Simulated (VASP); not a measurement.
# Be2CdTe3 (P6/mmm) in VASP: notebook, part 2 of 2

VASP 6.6.1. The steps go on from the part before.

### 3 Single point, PBE

This run uses another cell than the first one, of 23.92 Å³/atom.

INCAR

```
SYSTEM = Be2CdTe3
PREC     = Accurate       ! precision mode
ENCUT    = 600            ! plane-wave cutoff, eV
EDIFF    = 1E-6           ! SCF threshold, eV
ISMEAR   = 0              ! smearing method
SIGMA    = 0.2            ! smearing width, eV
LREAL    = .False.        ! projectors in reciprocal space
LASPH    = .True.         ! aspherical terms in the spheres
NELM     = 120            ! most SCF steps
ALGO     = Normal         ! electronic algorithm
ISIF     = 2              ! what is computed and relaxed
LWAVE    = .False.        ! write WAVECAR
LCHARG   = .False.        ! write CHGCAR
GGA      = PE             ! functional
NBANDS   = 26             ! bands
GGA_COMPAT= .False.
```

KPOINTS

```
Automatic mesh
0
Gamma
  4 4 3
  0 0 0
```

POSCAR

```
Be2CdTe3
1.0
    5.3136686170      0.0000000000      0.0000000000
   -2.6568343085      4.6017720096      0.0000000000
    0.0000000000      0.0000000000      5.8687803522
Be Cd Te
2 1 3
Direct
    0.3333333333      0.6666666667      0.5000000000
    0.6666666667      0.3333333333      0.5000000000
    0.0000000000      0.0000000000      0.5000000000
    0.0000000000      0.0000000000      0.0000000000
    0.3333333333      0.6666666667      0.0000000000
    0.6666666667      0.3333333333      0.0000000000
```

Potentials or basis: VASP PAW PBE potentials, release 64 (Be, Cd, Te).

Launch:

```
$ cat potpaw_PBE.64/Be/POTCAR potpaw_PBE.64/Cd/POTCAR potpaw_PBE.64/Te/POTCAR > POTCAR
$ mpirun -np 1 vasp_std > vasp.out
```

It took 52 s on 1 thread of Intel Xeon 8481C, shared host; peak memory 0.29 GiB.

The run converged. Its results:

```yaml
Free_energy: -13.4266 eV
Pressure: 0.1 GPa
Band_gap_on_the_k_mesh: zero (bands 17 and 18 overlap by 1.51 eV)
```

Stress tensor (GPa, compression positive):
```
0.04 0.00 0.00
0.00 0.04 0.00
0.00 0.00 0.25
```

Levels at points of the mesh, in eV from the Fermi level:
| k point | band 13 | band 14 | band 15 | band 16 | band 17 | band 18 | band 19 | band 20 | band 21 | band 22 |
| --- | --- | --- | --- | --- | --- | --- | --- | --- | --- | --- |
| (0.00, 0.00, 0.00) | -5.10 | -4.67 | -1.76 | -1.70 | 1.54 | 1.54 | 1.69 | 1.96 | 1.96 | 2.20 |
| (0.50, 0.00, 0.00) | -2.93 | -2.37 | -2.21 | -2.15 | -0.18 | 0.03 | 0.05 | 0.59 | 0.88 | 3.30 |

Caveat: spin-orbit coupling is left out, which moves the levels of the heavy elements.

### 4 Single point, PBE

This run uses another cell than the first one, of 33.58 Å³/atom.

INCAR

```
SYSTEM = Be2CdTe3
PREC = Accurate
ENCUT = 600
EDIFF = 1E-6
ISMEAR = 0
SIGMA = 0.2
LREAL = .False.
LASPH = .True.
NELM = 120
ALGO = Normal
ISIF = 2
LWAVE = .False.
LCHARG = .False.
GGA = PE
NBANDS = 26
GGA_COMPAT = .False.
```

KPOINTS

```
Automatic mesh
0
Gamma
  4 4 2
  0 0 0
```

POSCAR

```
Be2CdTe3
1.0
    4.2192072575      0.0000000000      0.0000000000
   -2.1096036288      3.6539406689      0.0000000000
    0.0000000000      0.0000000000     13.0704345466
Be Cd Te
2 1 3
Direct
    0.3333333333      0.6666666667      0.5000000000
    0.6666666667      0.3333333333      0.5000000000
    0.0000000000      0.0000000000      0.0000000000
    0.0000000000      0.0000000000      0.2021203629
    0.0000000000      0.0000000000      0.7978796371
    0.0000000000      0.0000000000      0.5000000000
```

Launch:

```
$ cat potpaw_PBE.64/Be/POTCAR potpaw_PBE.64/Cd/POTCAR potpaw_PBE.64/Te/POTCAR > POTCAR
$ mpirun -np 1 vasp_std > vasp.out
```

Wall time 49 s (1 thread of Intel Xeon 8481C, shared host); peak memory 0.38 GiB.

Results (log left out):

```yaml
Free_energy: -13.8992 eV
Pressure: 0.3 GPa
Largest_force: 0.020 eV/Å
Band_gap_on_the_k_mesh: zero (bands 17 and 18 overlap by 0.56 eV)
```

Forces in eV/Å, atoms in the order of the input:
```
Be   0.000  0.000  0.000
Be   0.000  0.000  0.000
Cd   0.000  0.000  0.000
Te   0.000  0.000  0.020
Te   0.000  0.000 -0.020
Te   0.000  0.000  0.000
```

Stress tensor (GPa, compression positive):
```
0.16 0.00 0.00
0.00 0.16 0.00
0.00 0.00 0.66
```

Levels at points of the mesh, in eV from the Fermi level:
| k point | band 14 | band 15 | band 16 | band 17 | band 18 | band 19 |
| --- | --- | --- | --- | --- | --- | --- |
| (0.00, 0.00, 0.00) | -1.20 | -1.20 | -0.61 | 0.39 | 0.39 | 0.62 |
| (0.50, 0.00, 0.00) | -2.21 | -1.43 | -1.20 | -0.30 | -0.05 | -0.04 |
| (0.00, 0.00, 0.50) | -1.20 | -1.20 | -0.59 | 0.38 | 0.38 | 0.64 |
| (0.50, 0.00, 0.50) | -2.12 | -1.78 | -1.43 | -0.31 | -0.17 | -0.03 |

Caveat: the k points lie up to 0.43 Å⁻¹ apart, too coarse for converged energies and pressures of a metal; semilocal functionals underestimate gaps, and a narrow one can read as zero; spin-orbit coupling is left out, which moves the levels of the heavy elements.

### 5 Single point, PBE

This run uses another cell than the first one, of 25.60 Å³/atom.

INCAR

```
SYSTEM = Be2CdTe3
PREC = Accurate ; ENCUT = 600
EDIFF = 1E-6 ; ISMEAR = 0
SIGMA = 0.2 ; LREAL = .FALSE.
LASPH = .TRUE. ; NELM = 120
ALGO = Normal ; ISIF = 2
LWAVE = .FALSE. ; LCHARG = .TRUE.
GGA = PE ; LELF = .TRUE.
LVHAR = .TRUE. ; NBANDS = 26
GGA_COMPAT = .FALSE.
```

KPOINTS

```
regular mesh
0
G
  3 3 4
  0 0 0
```

POSCAR

```
Be2CdTe3
1.0
    7.5190712659      0.0000000038      0.0000000000
   -3.7595356362      6.5117067272      0.0000000000
    0.0000000000      0.0000000000      3.1373803876
Be Cd Te
2 1 3
Direct
    0.3333333333      0.6666666667      0.0000000000
    0.6666666667      0.3333333333      0.0000000000
    0.0000000000      0.0000000000      0.0000000000
    0.5000000000      0.0000000000      0.5000000000
    0.5000000000      0.5000000000      0.5000000000
    0.0000000000      0.5000000000      0.5000000000
```

Launch:

```
$ cat potpaw_PBE.64/Be/POTCAR potpaw_PBE.64/Cd/POTCAR potpaw_PBE.64/Te/POTCAR > POTCAR
$ mpirun -np 1 vasp_std > vasp.out
```

Wall time 32 s (1 thread of Intel Xeon 8481C, shared host); peak memory 0.33 GiB.

Results (log left out):

```
Free energy            : -16.1475 eV
Pressure               : 0.0 GPa
Band gap on the k mesh : zero (bands 17 and 18 overlap by 2.36 eV)
```

Levels at points of the mesh, in eV from the Fermi level:
```csv
k point,band 15,band 16,band 17,band 18,band 19,band 20
"(0.00, 0.00, 0.00)",-0.78,0.45,1.10,2.92,2.92,3.03
"(0.00, 0.00, 0.50)",-1.65,0.61,0.76,0.76,0.78,0.88
```

Caveat: the k points lie up to 0.50 Å⁻¹ apart, too coarse for converged energies and pressures of a metal; spin-orbit coupling is left out, which moves the levels of the heavy elements.

### 6 Single point, PBE

This run uses another cell than the first one, of 39.28 Å³/atom.

INCAR

```
SYSTEM = Be2CdTe3
ALGO = Normal ; EDIFF = 1E-6
ENCUT = 600 ; GGA = PE
GGA_COMPAT = .FALSE. ; ISIF = 2
ISMEAR = 0 ; LASPH = .TRUE.
LCHARG = .TRUE. ; LELF = .TRUE.
LREAL = .FALSE. ; LVHAR = .TRUE.
LWAVE = .FALSE. ; NBANDS = 26
NELM = 120 ; PREC = Accurate
SIGMA = 0.2
```

KPOINTS

```
k-points
0
G
  4 4 2
  0 0 0
```

POSCAR

```
Be2CdTe3
1.0
    5.4749809971     -0.0000000037      0.0000000000
   -2.7374904953      4.7414726305      0.0000000000
    0.0000000000      0.0000000000      9.0793788834
Be Cd Te
2 1 3
Direct
    0.0000000000      0.0000000000      0.2602130207
    0.0000000000      0.0000000000      0.7397869793
    0.0000000000      0.0000000000      0.0000000000
    0.3333333333      0.6666666667      0.0000000000
    0.6666666667      0.3333333333      0.0000000000
    0.0000000000      0.0000000000      0.5000000000
```

Potentials or basis: VASP PAW PBE potentials, release 64 (Be, Cd, Te).

Launch:

```
$ cat potpaw_PBE.64/Be/POTCAR potpaw_PBE.64/Cd/POTCAR potpaw_PBE.64/Te/POTCAR > POTCAR
$ mpirun -np 1 vasp_std > vasp.out
```

OUTCAR:

```text
SYSTEM = Be2CdTe3
   EDIFF = 1E-6
   ENCUT = 600
   GGA = PE
   ISIF = 2
   ISMEAR = 0
   LASPH = .TRUE.
   LREAL = .FALSE.
   NELM = 120
   PREC = Accurate

 ion  position               nearest neighbor table
   1  0.000  0.000  0.260-   6 2.18   3 2.36
   2  0.000  0.000  0.740-   6 2.18   3 2.36
   3  0.000  0.000  0.000-   1 2.36   2 2.36   4 3.16   5 3.16   4 3.16   5 3.16   5 3.16   4 3.16

   4  0.333  0.667  0.000-   5 3.16   3 3.16   5 3.16   3 3.16   3 3.16   5 3.16
   5  0.667  0.333  0.000-   4 3.16   3 3.16   4 3.16   3 3.16   3 3.16   4 3.16
   6  0.000  0.000  0.500-   1 2.18   2 2.18

[... 420 lines left out ...]
  -------------------------------------------------------------------------------------
  Total       -0.2588274     -0.2588274      0.3278415     -0.0000000     -0.0000000     -0.0000000
  in kB       -1.7594170     -1.7594170      2.2285504     -0.0000000     -0.0000000     -0.0000000
  external PRESSURE =      -0.4300945 kB  Pullay stress =       0.0000000 kB

 VOLUME and BASIS-vectors are now :
 -----------------------------------------------------------------------------
  energy-cutoff  :      600.00
  volume of cell :      235.70
      direct lattice vectors                 reciprocal lattice vectors
     5.474980997 -0.000000004  0.000000000     0.182649036  0.105452470  0.000000000
    -2.737490495  4.741472630  0.000000000     0.000000000  0.210904940  0.000000000
     0.000000000  0.000000000  9.079378883     0.000000000  0.000000000  0.110139693

 POSITION                                       TOTAL-FORCE (eV/Angst)
 -----------------------------------------------------------------------------------
      0.00000      0.00000      2.36257         0.000000      0.000000     -0.018826
      0.00000      0.00000      6.71681         0.000000      0.000000      0.018826
      0.00000      0.00000      0.00000         0.000000      0.000000      0.000000
      0.00000      3.16098      0.00000        -0.000000     -0.000000      0.000000
      2.73749      1.58049      0.00000         0.000000      0.000000      0.000000
      0.00000      0.00000      4.53969         0.000000      0.000000      0.000000
 -----------------------------------------------------------------------------------
    total drift:                                0.000000     -0.000000      0.000000

  FREE ENERGIE OF THE ION-ELECTRON SYSTEM (eV)
  ---------------------------------------------------
  free  energy   TOTEN  =       -13.2444768662 eV

  energy  without entropy=      -13.1486214677  energy(sigma->0) =      -13.19654917
```

Wall time 88 s (1 thread of Intel Xeon 8481C, shared host); peak memory 0.46 GiB.

What came out:

| Quantity | Value |
| --- | --- |
| Free energy | -13.2445 eV |
| Pressure | 0.0 GPa |
| Largest force | 0.019 eV/Å |
| Band gap on the k mesh | zero (bands 17 and 18 overlap by 0.17 eV) |

Forces on the atoms (eV/Å):
```
Be   0.000  0.000 -0.019
Be   0.000  0.000  0.019
Cd   0.000  0.000  0.000
Te   0.000  0.000  0.000
Te   0.000  0.000  0.000
Te   0.000  0.000  0.000
```

Levels at points of the mesh, in eV from the Fermi level:
| k point | band 14 | band 15 | band 16 | band 17 | band 18 | band 19 | band 20 | band 21 |
| --- | --- | --- | --- | --- | --- | --- | --- | --- |
| (0.00, 0.00, 0.00) | -1.69 | -1.69 | -0.73 | -0.73 | 0.22 | 0.59 | 2.19 | 2.66 |
| (0.50, 0.00, 0.00) | -1.45 | -0.99 | -0.14 | 0.07 | 0.12 | 1.55 | 2.30 | 2.81 |
| (0.00, 0.00, 0.50) | -1.61 | -1.61 | -0.88 | -0.88 | 0.22 | 0.24 | 3.15 | 3.15 |
| (0.50, 0.00, 0.50) | -1.10 | -1.01 | -0.35 | 0.01 | 0.33 | 1.55 | 1.91 | 2.42 |

Caveat: semilocal functionals underestimate gaps, and a narrow one can read as zero; spin-orbit coupling is left out, which moves the levels of the heavy elements.

### 7 Overview

```tsv
cell	k mesh	gap on the mesh (eV)	pressure (GPa)	largest force (eV/Å)
a = 7.464, b = 7.464, c = 3.144 Å, angles 90.0, 90.0, 120.0°, 6 atoms, atomic positions A	3 × 3 × 4	none	0.4	-
a = 5.314, b = 5.314, c = 5.869 Å, angles 90.0, 90.0, 120.0°, 6 atoms, atomic positions B	4 × 4 × 3	none	0.1	-
a = 4.219, b = 4.219, c = 13.070 Å, angles 90.0, 90.0, 120.0°, 6 atoms, atomic positions C	4 × 4 × 2	none	0.3	0.02
a = 7.519, b = 7.519, c = 3.137 Å, angles 90.0, 90.0, 120.0°, 6 atoms, atomic positions A	3 × 3 × 4	none	0.0	-
a = 5.475, b = 5.475, c = 9.079 Å, angles 90.0, 90.0, 120.0°, 6 atoms, atomic positions D	4 × 4 × 2	none	0.0	0.02
```

Alike in all rows: task single point; level PBE; potentials or basis VASP PAW PBE potentials, release 64 (Be, Cd, Te); no spin polarisation; cutoff (eV) 600; smearing gaussian 0.2 eV.

Caveats: some runs use coarse meshes; spin-orbit coupling is left out, which moves the levels of the heavy elements; semilocal functionals underestimate gaps, and a narrow one can read as zero (at least some runs).

Absolute energies hang on the potentials; compare differences alone.
